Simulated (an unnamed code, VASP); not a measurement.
**Two plane-wave programs on MnSb**

```
Mn Sb
1.0
     3.89985    0.00000    0.00000
     0.00000    3.89985    0.00000
     0.00000    0.00000    3.06175
Mn Sb
1 1
Direct
  0.00000 0.00000 0.50000
  0.50000 0.50000 0.50000
```

Alike in both runs: functional PBE; k mesh 14 × 14 × 18; occupations gaussian, width 0.1 eV; collinear spin.

The unnamed code relaxed the structure, and its values are those at the end. VASP's run is a single point on that final structure, the one shown.

```csv
,VASP,unnamed code
version,VASP 6.6.1,unnamed code
potentials or method,"VASP PAW PBE potentials, release 64 (Mn_pv, Sb)","scalar-relativistic, plane waves, PAW"
plane-wave cutoff (eV),520,420
valence electrons in the cell,18,30
```

```tsv
	VASP	unnamed code	unnamed code less VASP
gap on the k mesh at the Fermi level (eV)	none	none	-
pressure (GPa)	0.0	0.0	-0.02
net moment per atom (μB)	1.95	1.95	+0.001
size of the moment on the site where the two differ most (μB)	3.71	3.74	+0.026
```

Site moments also hang on the region over which each program counts them. A gap of «none» marks a metal or a gap that the smearing closes. The functional is the same, so the differences come from potentials, cutoffs and numerics. VASP's potentials hold 18 valence electrons a cell and the unnamed code's 30, so a difference there can come from the potentials and not from the codes.

Neither program's run includes spin-orbit coupling.

Cost of the runs:

|  | unnamed code | VASP |
| --- | --- | --- |
| wall time | 240 s | not given |
| run on | 1 thread | 1 core |
| processor | Intel Xeon Platinum 8375C (Ice Lake) | Intel Xeon 6975P-C (Granite Rapids) |
| launch command | `dft run input.yaml --threads 1 --pin off --max-ram 2048MiB --backend cpu --events-out ev --progress --plain --runs-dir out` | `mpirun -np 1 vasp_std > vasp.out` |

Each run was timed once on a shared host, so it is rough. The unnamed code's time covers its whole relaxation, of 5 steps. The unnamed code was a development build. These times show the scale of the cost.
